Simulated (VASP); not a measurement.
# CuI (P-3m1) in VASP: single point with HSE06

Aim: the single point of CuI with HSE06.

All numbers are computed with VASP 6.6.1; they aren't measurements. Logs are shortened: lines on timing, memory, paths and dates and some standing lists are left out, and cuts for length are marked.

## (1) The cell of the first run

The structure is trigonal, space group P-3m1 (No. 164). The conventional cell has a = 4.095 Å, b = 4.095 Å, c = 7.210 Å, α = 90.00°, β = 90.00°, γ = 120.00°. Within 3.4 Å of Cu (site symmetry 3m) lie 4 I at 2.57 to 2.67 Å and 3 Cu at 2.72 Å. I (site symmetry 3m) has 4 Cu at 2.57 to 2.67 Å within 3.4 Å.

## (2) Single point, HSE06

POSCAR reads:

```
CuI
1.0
    4.0947523479      0.0000000000      0.0000000000
   -2.0473761739      3.5461595555      0.0000000000
    0.0000000000      0.0000000000      7.2100234388
Cu I
2 2
Direct
    0.6666666667      0.3333333333      0.5926419602
    0.3333333333      0.6666666667      0.4073580398
    0.3333333333      0.6666666667      0.7644976526
    0.6666666667      0.3333333333      0.2355023474
```

INCAR.step1 reads:

```
SYSTEM = CuI
PREC     = Accurate       ! precision mode
ENCUT    = 520            ! plane-wave cutoff, eV
EDIFF    = 1E-5           ! SCF threshold, eV
ISMEAR   = -1             ! smearing method
SIGMA    = 0.5            ! smearing width, eV
LREAL    = .FALSE.        ! projectors in reciprocal space
LASPH    = .TRUE.         ! aspherical terms in the spheres
NELM     = 60             ! most SCF steps
ALGO     = Normal         ! electronic algorithm
ISIF     = 2              ! what is computed and relaxed
LWAVE    = .TRUE.         ! write WAVECAR
LCHARG   = .FALSE.        ! write CHGCAR
GGA      = PE             ! functional
NBANDS   = 26             ! bands
KPAR     = 2
```

INCAR.step2 reads:

```
SYSTEM = CuI
PREC     = Accurate       ! precision mode
ENCUT    = 520            ! plane-wave cutoff, eV
EDIFF    = 1E-7           ! SCF threshold, eV
ISMEAR   = -1             ! smearing method
SIGMA    = 0.5            ! smearing width, eV
LREAL    = .FALSE.        ! projectors in reciprocal space
LASPH    = .TRUE.         ! aspherical terms in the spheres
NELM     = 60             ! most SCF steps
ALGO     = Normal         ! electronic algorithm
ISIF     = 2              ! what is computed and relaxed
LWAVE    = .FALSE.        ! write WAVECAR
LCHARG   = .FALSE.        ! write CHGCAR
GGA      = PE             ! functional
LHFCALC  = .TRUE.         ! exact exchange
HFSCREEN = 0.2079         ! screening, 1/A
PRECFOCK = Normal       
ISTART   = 1            
NBANDS   = 26             ! bands
KPAR     = 2
```

KPOINTS reads:

```
regular mesh
0
G
  6 6 2
  0 0 0
```

Potentials or basis: VASP PAW PBE potentials, release 64 (Cu, I).

On the command line:

```
> cat potpaw_PBE.64/Cu/POTCAR potpaw_PBE.64/I/POTCAR > POTCAR
> cp INCAR.step1 INCAR
> mpirun -np 2 vasp_std > vasp.out
> cp INCAR.step2 INCAR
> mpirun -np 2 vasp_std > vasp.out
```

OUTCAR:

```text
SYSTEM = CuI
   PREC = Accurate
   ENCUT = 520
   EDIFF = 1E-7
   ISMEAR = -1
   LREAL = .FALSE.
   LASPH = .TRUE.
   NELM = 60
   ISIF = 2
   GGA = PE
   LHFCALC = .TRUE.
   HFSCREEN = 0.2079
   PRECFOCK = Normal
   ISTART = 1

 ion  position               nearest neighbor table
   1  0.667  0.333  0.593-   4 2.57   3 2.67   3 2.67   3 2.67   2 2.72   2 2.72   2 2.72
   2  0.333  0.667  0.407-   3 2.57   4 2.67   4 2.67   4 2.67   1 2.72   1 2.72   1 2.72
   3  0.333  0.667  0.764-   2 2.57   1 2.67   1 2.67   1 2.67
   4  0.667  0.333  0.236-   1 2.57   2 2.67   2 2.67   2 2.67

  LATTYP: Found a hexagonal cell.
 ALAT       =     4.0947523479
 C/A-ratio  =     1.7607959716

  Lattice vectors:

 A1 = (   4.0947523479,   0.0000000000,   0.0000000000)
 A2 = (  -2.0473761739,   3.5461595555,   0.0000000000)
 A3 = (   0.0000000000,   0.0000000000,   7.2100234388)

Analysis of symmetry for initial positions (statically):
=====================================================================
 Subroutine PRICEL returns:
 Original cell was already a primitive cell.

 Routine SETGRP: Setting up the symmetry group for a
 hexagonal supercell.

 Subroutine GETGRP returns: Found 12 space group operations
 (whereof 12 operations were pure point group operations)
 out of a pool of 24 trial point group operations.

The static configuration has the point symmetry D_3d.

Analysis of symmetry for dynamics (positions and initial velocities):
=====================================================================
 Subroutine PRICEL returns:
 Original cell was already a primitive cell.

 Routine SETGRP: Setting up the symmetry group for a
 hexagonal supercell.

 Subroutine GETGRP returns: Found 12 space group operations
 (whereof 12 operations were pure point group operations)
 out of a pool of 24 trial point group operations.

The dynamic configuration has the point symmetry D_3d.

 Subroutine INISYM returns: Found 12 space group operations
 (whereof 12 operations are pure point group operations),
 and found     1 'primitive' translations

----------------------------------------------------------------------------------------

                                     Primitive cell

  volume of cell :     104.6942

  direct lattice vectors                    reciprocal lattice vectors
     4.094752348  0.000000000  0.000000000     0.244215014  0.140997604  0.000000000
    -2.047376174  3.546159556  0.000000000     0.000000000  0.281995208  0.000000000
     0.000000000  0.000000000  7.210023439     0.000000000  0.000000000  0.138695804

  length of vectors
     4.094752348  4.094752348  7.210023439     0.281995208  0.281995208  0.138695804

  position of ions in fractional coordinates (direct lattice)
     0.666666667  0.333333333  0.592641960
     0.333333333  0.666666667  0.407358040
     0.333333333  0.666666667  0.764497653
     0.666666667  0.333333333  0.235502347

  ion indices of the primitive-cell ions
   primitive index   ion index
                 1           1
                 2           2
                 3           3
                 4           4

----------------------------------------------------------------------------------------

 KPOINTS: regular mesh

Automatic generation of k-mesh.
 Grid dimensions read from file:
 generate k-points for:    6    6    2

 Generating k-lattice:

  Cartesian coordinates                     Fractional coordinates (reciprocal lattice)
     0.040702502  0.023499601  0.000000000     0.166666667  0.000000000  0.000000000
     0.000000000  0.046999201  0.000000000     0.000000000  0.166666667  0.000000000
     0.000000000  0.000000000  0.069347902     0.000000000  0.000000000  0.500000000

  Length of vectors
     0.046999201  0.046999201  0.069347902

  Shift w.r.t. Gamma in fractional coordinates (k-lattice)
     0.000000000  0.000000000  0.000000000

 Subroutine IBZKPT returns following result:
 ===========================================

 Found     14 irreducible k-points:

 Following reciprocal coordinates:
            Coordinates               Weight
  0.000000  0.000000  0.000000      1.000000
  0.166667 -0.000000  0.000000      6.000000
  0.333333 -0.000000  0.000000      6.000000
  0.500000 -0.000000  0.000000      3.000000
  0.166667  0.166667  0.000000      6.000000
  0.333333  0.166667  0.000000     12.000000
  0.333333  0.333333  0.000000      2.000000
  0.000000  0.000000  0.500000      1.000000
  0.166667 -0.000000  0.500000      6.000000
  0.333333 -0.000000  0.500000      6.000000
  0.500000 -0.000000  0.500000      3.000000
  0.166667  0.166667  0.500000      6.000000
  0.333333  0.166667  0.500000     12.000000
  0.333333  0.333333  0.500000      2.000000
   k-points           NKPTS =     14   k-points in BZ     NKDIM =     72   number of bands    NBANDS=     26
   number of dos      NEDOS =    301   number of ions     NIONS =      4
   total plane-waves  NPLWV =  48600
   dimension x,y,z NGX =    30 NGY =   30 NGZ =   54
   dimension x,y,z NGXF=    60 NGYF=   60 NGZF=  108
   ions per type =               2   2
   NGX,Y,Z   is equivalent  to a cutoff of  12.18, 12.18, 12.45 a.u.
   NGXF,Y,Z  is equivalent  to a cutoff of  24.36, 24.36, 24.90 a.u.
 SYSTEM =  CuI
   PREC   = accura    normal or accurate (medium, high low for compatibility)
   ISTART =      1    job   : 0-new  1-cont  2-samecut
   ICHARG =      0    charge: 1-file 2-atom 10-const
   ISPIN  =      1    spin polarized calculation?
   LNONCOLLINEAR =      F non collinear calculations
   LSORBIT =      F    spin-orbit coupling
   LASPH  =      T    aspherical Exc in radial PAW
   ENCUT  =  520.0 eV  38.22 Ry    6.18 a.u.   7.61  7.61 13.41*2*pi/ulx,y,z
   NELM   =     60;   NELMIN=  2; NELMDL=  0     # of ELM steps
   EDIFF  = 0.1E-06   stopping-criterion for ELM
   LREAL  =      F    real-space projection
   EDIFFG = 0.1E-05   stopping-criterion for IOM
   NSW    =      0    number of steps for IOM
   IBRION =     -1    ionic relax: 0-MD 1-quasi-New 2-CG
   NFREE  =      0    steps in history (QN), initial steepest desc. (CG)
   ISIF   =      2    stress and relaxation
   ISYM   =      3    0-nonsym 1-usesym 2-fastsym
   POTIM  = 0.5000    time-step for ionic-motion
   TEBEG  =    0.0;   TEEND  =   0.0 temperature during run
   PSTRESS=    0.0 pullay stress
   NELECT =      36.0000    total number of electrons
   NUPDOWN=      -1.0000    fix difference up-down
   EMIN   =  10.00;   EMAX   =-10.00  energy-range for DOS
   EFERMI =   0.00;   METHOD = LEGACY
   ISMEAR =    -1;   SIGMA  =   0.50  broadening in eV -4-tet -1-fermi 0-gaus
   EFERMI_NEDOS =   21; number of points for ismear=-14 and -15
   IALGO  =     38    algorithm
   IMIX   =      1    mixing-type and parameters
     AMIX     =   0.40;   BMIX     =  1.00
     AMIX_MAG =   1.60;   BMIX_MAG =  1.00
  volume/ion in A,a.u.               =      26.17       176.63
  Fermi-wavevector in a.u.,A,eV,Ry     =   1.146924  2.167373 17.897588  1.315436
  Thomas-Fermi vector in A             =   2.283607
   LORBIT       =      0    0 simple, 1 ext, 2 COOP (PROOUT), +10 PAW based schemes
   GGA     = PE    functional components
   LHFCALC =     T    Hartree Fock is set to
   PRECFOCK=normal    Normal, Fast or Accurate (Low or Medium for compatibility)
   ENCUT4O =  -1.0   cutoff for four orbital integrals eV
   NKREDX  =     1    reduce k-point grid by
   NKREDY  =     1    reduce k-point grid by
   NKREDZ  =     1    reduce k-point grid by
   AEXX    =    0.2500 exact exchange contribution
   HFSCREEN=    0.2079 screening length (either q_TF or 0.3 A-1)
   HFSCREENC=   0.2079 screening length for correlation (either q_TF or 0.3 A-1)
   ENCUTFOCK=  -1.0 apply spherical cutoff to Coloumb kernel
   IVDW    =     0    specifies the selected vdW correction
   LEPSILON=     F    determine dielectric tensor
   LRPA    =     F    only Hartree local field effects (RPA)
 non-spin polarized calculation
  energy-cutoff  :      520.00
  volume of cell :      104.69
 maximum number of plane-waves:      2853
  NGX = 24; NGY = 24; NGZ = 42

 number of electron      36.0000016 magnetization

 Free energy of the ion-electron system (eV)
  ---------------------------------------------------
  ext. energy  EPLUGINS =         0.00000000
  ---------------------------------------------------
  free energy    TOTEN  =       -12.83524836 eV

  energy without entropy =      -12.64369395  energy(sigma->0) =      -12.73947115

 E-fermi :   5.7635     XC(G=0):  -7.6584

 val. band max:        3.8716137792   @ k =   0.0000   0.0000   0.0000
 cond. band min:       6.7661587866   @ k =   0.0000   0.0000   0.0000
 fundamental gap:      2.8945450074
 Fermi energy:         5.7634815877

 k-point     1 :       0.0000    0.0000    0.0000
  band No.  band energies     occupation
      1     -10.8698      2.00000
      2     -10.2233      2.00000
      3      -2.0690      2.00000
      4      -0.3824      1.99999
      5      -0.1697      1.99999
      6      -0.1697      1.99999
[... 18 lines left out ...]
     25      11.4496      0.00002
     26      13.8461      0.00000

 k-point     2 :       0.1667   -0.0000    0.0000
  band No.  band energies     occupation
      1     -10.7116      2.00000
      2     -10.1247      2.00000
      3      -1.8401      2.00000
      4      -0.4451      1.99999
      5      -0.3773      1.99999
      6      -0.1426      1.99999
[... 18 lines left out ...]
     25      12.3863      0.00000
     26      12.5033      0.00000

 k-point     3 :       0.3333   -0.0000    0.0000
  band No.  band energies     occupation
      1     -10.3401      2.00000
      2      -9.9356      2.00000
      3      -1.4346      2.00000
      4      -0.9997      2.00000
      5      -0.7858      2.00000
      6      -0.1500      1.99999
[... 18 lines left out ...]
     25      13.0898      0.00000
     26      14.2492      0.00000

 k-point     4 :       0.5000   -0.0000    0.0000
  band No.  band energies     occupation
      1     -10.0943      2.00000
      2      -9.8728      2.00000
      3      -1.5285      2.00000
      4      -1.4995      2.00000
      5      -0.5036      1.99999
      6      -0.2904      1.99999
[... 18 lines left out ...]
     25      12.3694      0.00000
     26      14.2861      0.00000
[... 206 lines left out ...]
      1     -10.2762      2.00000
      2     -10.1665      2.00000
      3      -1.3705      2.00000
      4      -1.2014      2.00000
      5      -0.3051      1.99999
      6      -0.1645      1.99999
[... 18 lines left out ...]
     25      11.7368      0.00001
     26      12.8821      0.00000

 k-point    13 :       0.3333    0.1667    0.5000
  band No.  band energies     occupation
      1     -10.0127      2.00000
      2      -9.9582      2.00000
      3      -1.6681      2.00000
      4      -1.4742      2.00000
      5      -0.4261      1.99999
      6      -0.2662      1.99999
[... 18 lines left out ...]
     25      13.5006      0.00000
     26      13.6363      0.00000

 k-point    14 :       0.3333    0.3333    0.5000
  band No.  band energies     occupation
      1      -9.9037      2.00000
      2      -9.9037      2.00000
      3      -1.4379      2.00000
      4      -1.4379      2.00000
      5      -0.8348      2.00000
      6      -0.3279      1.99999
[... 18 lines left out ...]
     25      13.4520      0.00000
     26      13.6066      0.00000

------------------------ aborting loop because EDIFF is reached ----------------------------------------

  FORCE on cell =-STRESS in cart. coord.  units (eV):
  Direction    XX          YY          ZZ          XY          YZ          ZX
  --------------------------------------------------------------------------------------
  -------------------------------------------------------------------------------------
  Total        1.4983643      1.4983643      1.3610140      0.0000000     -0.0000000      0.0000000
  in kB       22.9300712     22.9300712     20.8281446      0.0000000     -0.0000000      0.0000000
  external PRESSURE =      22.2294290 kB  Pullay stress =       0.0000000 kB

 VOLUME and BASIS-vectors are now :
 -----------------------------------------------------------------------------
  energy-cutoff  :      520.00
  volume of cell :      104.69
      direct lattice vectors                 reciprocal lattice vectors
     4.094752348  0.000000000  0.000000000     0.244215014  0.140997604  0.000000000
    -2.047376174  3.546159556  0.000000000     0.000000000  0.281995208  0.000000000
     0.000000000  0.000000000  7.210023439     0.000000000  0.000000000  0.138695804

 POSITION                                       TOTAL-FORCE (eV/Angst)
 -----------------------------------------------------------------------------------
      2.04738      1.18205      4.27296        -0.000000      0.000000      0.180143
     -0.00000      2.36411      2.93706        -0.000000     -0.000000     -0.180143
     -0.00000      2.36411      5.51205         0.000000     -0.000000      0.071991
      2.04738      1.18205      1.69798        -0.000000      0.000000     -0.071991
 -----------------------------------------------------------------------------------
    total drift:                               -0.000000     -0.000000      0.000000

  FREE ENERGIE OF THE ION-ELECTRON SYSTEM (eV)
  ---------------------------------------------------
  free  energy   TOTEN  =       -12.8352483567 eV

  energy  without entropy=      -12.6436939494  energy(sigma->0) =      -12.73947115
```

Run time: 64 min. Hardware: 2 MPI ranks of Intel Xeon Platinum 8259CL at 2.50GHz (Skylake/Cascade Lake), shared host; peak memory 0.36 GiB.

Results:

| Property | Result |
| --- | --- |
| Free energy | -12.8352 eV |
| Pressure | 2.2 GPa |
| Largest force | 0.180 eV/Å |
| Band gap on the k mesh | 2.89 eV |

Forces on the atoms (eV/Å):
```
Cu   0.000  0.000  0.180
Cu   0.000  0.000 -0.180
I    0.000  0.000  0.072
I    0.000  0.000 -0.072
```

Stress tensor (GPa, compression positive):
```
2.29 0.00 0.00
0.00 2.29 0.00
0.00 0.00 2.08
```

Caveat: the k points lie up to 0.44 Å⁻¹ apart; so wide a smearing shifts energies and pressures; the PAW data sets were made with another functional, which shifts forces and pressure a little; spin-orbit coupling is left out, which moves the levels of the heavy elements; this functional lacks dispersion, which binds layers or chains, so the pressure and a relaxed spacing across them are unreliable.
